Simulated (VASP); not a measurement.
Ge, 2 atoms in the cell. It takes space group Fd-3m (No. 227, cubic). The conventional cell has a = 5.672 Å, b = 5.672 Å, c = 5.672 Å, α = 90.00°, β = 90.00°, γ = 90.00°. Ge (site symmetry -43m) has 4 Ge at 2.46 Å within 3.2 Å. 

* Program: VASP 6.6.1
* Task: single point
* Functional: r2SCAN
* Potentials or basis: VASP PAW PBE potentials, release 64 (Ge_d)
* Cutoff: 550 eV
* k mesh: 10 × 10 × 10
* Occupations: gaussian, width 0.1 eV
* Spin: no spin polarisation
* Dipole correction: no
* Further INCAR settings: ALGO = Normal; EDIFF = 1e-06; NBANDS = 21

Potentials or basis: VASP PAW PBE potentials, release 64 (Ge_d).

The run is started by

```console
$ cat potpaw_PBE.64/Ge_d/POTCAR > POTCAR
$ cp INCAR.step1 INCAR
$ mpirun -np 1 vasp_std > vasp.out
$ cp INCAR.step2 INCAR
$ mpirun -np 1 vasp_std > vasp.out
```

Hardware: 1 thread of Intel Xeon 8481C, with other jobs on the host.

Q: Estimate the wall time of this run.

A: Wall time 58 s on 1 thread of Intel Xeon 8481C (shared host), peak memory 0.2 GiB. Counts: k points 47.
